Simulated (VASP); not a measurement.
Set up this calculation in VASP 6.6.1, as the native input.

```yaml
Task: single point
Functional: PBE
Potentials_or_basis: VASP PAW PBE potentials, release 64 (Cu, O)
Cutoff: 600 eV
k_mesh: 8 × 8 × 8
Occupations: gaussian, width 0.02 eV
Spin: no spin polarisation
Dipole_correction: no
Further_INCAR_settings: ALGO = Normal; EDIFF = 1e-06; NBANDS = 37
```

The structure of Cu2O lies in POSCAR:

```
Cu2O
1.0
    4.4271882758      0.0000000000      0.0000000000
    0.0000000000      4.4271882758      0.0000000000
    0.0000000000      0.0000000000      4.0804234223
Cu O
4 2
Direct
    0.2500000000      0.2500000000      0.2500000000
    0.2500000000      0.7500000000      0.7500000000
    0.7500000000      0.7500000000      0.2500000000
    0.7500000000      0.2500000000      0.7500000000
    0.0000000000      0.0000000000      0.0000000000
    0.5000000000      0.5000000000      0.5000000000
```

This cell differs from its parent crystal: biaxial strain in the a-b plane: +3.0 %, then relaxed in part.

These files were run (other wordings do the same):

INCAR

```
ALGO = Normal
EDIFF = 1E-6
ENCUT = 600
GGA = PE
GGA_COMPAT = False
ISIF = 2
ISMEAR = 0
LASPH = True
LCHARG = False
LREAL = False
LWAVE = False
NBANDS = 37
NELM = 120
PREC = Accurate
SIGMA = 0.02
```

KPOINTS

```
k-points
0
Gamma
  8 8 8
```

Potentials or basis: VASP PAW PBE potentials, release 64 (Cu, O).

The run is started by

```sh
$ cat potpaw_PBE.64/Cu/POTCAR potpaw_PBE.64/O/POTCAR > POTCAR
$ mpirun -np 1 vasp_std > vasp.out
```

It gave:

```json
{
  "Pressure": "-0.4 GPa",
  "Band gap on the k mesh": "0.34 eV"
}
```

Caveat: the cell differs from its parent crystal (biaxial strain in the a-b plane: +3.0 %, then relaxed in part); semilocal functionals underestimate gaps, and a narrow one can read as zero.

Run time: 5.4 min on 1 thread of Oxide Virtual Turin-like Processor, on a shared host, peak memory 0.31 GiB.
